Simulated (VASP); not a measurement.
A run of VASP 6.6.1 is set up as follows.

INCAR

```
PREC     = Accurate       # precision mode
ENCUT    = 600            # plane-wave cutoff, eV
EDIFF    = 1E-6           # SCF threshold, eV
ISMEAR   = 0              # smearing method
SIGMA    = 0.1            # smearing width, eV
LREAL    = F              # projectors in reciprocal space
LASPH    = T              # aspherical terms in the spheres
NELM     = 200            # most SCF steps
ALGO     = Normal         # electronic algorithm
ISIF     = 2              # what is computed and relaxed
LWAVE    = F              # write WAVECAR
LCHARG   = F              # write CHGCAR
GGA      = PE             # functional
NBANDS   = 34             # bands
GGA_COMPAT= F            
LMAXMIX  = 6              # l up to which the mixer works
```

The input KPOINTS:

```
regular mesh
0
Gamma
  4 4 6
```

The input POSCAR:

```
HoHgF4
1.0
    4.0481593941     -4.2710930559      0.0000000000
    4.0481593941      4.2710930559      0.0000000000
    0.0000000000      0.0000000000      3.4776490139
Ho Hg F
1 1 4
Direct
    0.0000000000      0.0000000000      0.0000000000
    0.5000000000      0.5000000000      0.5000000000
    0.7357676417      0.7357676417      0.0000000000
    0.8425341703      0.1574658297      0.5000000000
    0.1574658297      0.8425341703      0.5000000000
    0.2642323583      0.2642323583      0.0000000000
```

Potentials or basis: VASP PAW PBE potentials, release 64 (Ho_3, Hg, F), 4f in core.

Launch:

```console
$ cat potpaw_PBE.64/Ho_3/POTCAR potpaw_PBE.64/Hg/POTCAR potpaw_PBE.64/F/POTCAR > POTCAR
$ mpirun -np 1 vasp_std > vasp.out
```

Task: What does it give for the largest force?

Result: 0.144 eV/Å.

Task: What does it give for the band gap on the k mesh?

Result: Zero (an odd number of electrons rules out a gap without spin polarisation).

Forces in eV/Å, atoms in the order of the input:
```
Ho   0.000  0.000  0.000
Hg   0.000  0.000  0.000
F   -0.144  0.000  0.000
F    0.000  0.143  0.000
F    0.000 -0.143  0.000
F    0.144  0.000  0.000
```

Caveat: spin-orbit coupling is left out, which moves the levels of the heavy elements; the 4f electrons are frozen in the core, so they carry no moment and show no levels; an odd number of electrons without spin polarisation forces a metal; a magnetic or distorted state may lie lower; the run has no spin polarisation. Spin polarisation is off, so any magnetic state and its effect on volume and gap are missing.

Timing: the PBE single point behind this (6 atoms in its input) took 57 s (wall time) on one MPI rank of Intel Xeon 6975P-C (Granite Rapids). The host was shared with other jobs.
